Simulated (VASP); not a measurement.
AlAs:

```
CELL_PARAMETERS angstrom
0.00000 2.79215 2.79215
2.79215 0.00000 2.79215
2.79215 2.79215 0.00000
ATOMIC_POSITIONS crystal
As 0.75000 0.75000 0.75000
Al 0.00000 0.00000 0.00000
```

Base run:

```yaml
Program: VASP 6.6.1
Functional: PBEsol
Potentials_or_basis: VASP PAW PBE potentials, release 64 (As, Al)
Cutoff: 500 eV
k_mesh: 8 × 8 × 8
Occupations: fermi-dirac, width 0.05 eV
Spin: no spin polarisation
```

Its results: band gap on the k mesh 1.25 eV, indirect (least direct gap 2.30 eV); pressure 4.2 GPa.

Task: The run is repeated on the same cell with these changes: functional from PBEsol to BLYP. What comes out?

Result: Band gap on the k mesh 1.62 eV, indirect (least direct gap 2.46 eV); pressure 9.0 GPa.

BLYP binds less tightly than PBEsol, so the same cell stands under more pressure.

Caveats: the PAW data sets were made with another functional, which shifts forces and pressure a little.

A k mesh can miss the band edges.

Wall-clock times with 2 atoms in the input: BLYP single point, 18 s; PBEsol single point, 20 s. They ran on one MPI rank of Intel Xeon Platinum 8488C (Sapphire Rapids). The times give a sense of scale, and aren't a controlled comparison. The hosts were shared with other jobs, which can slow a run.
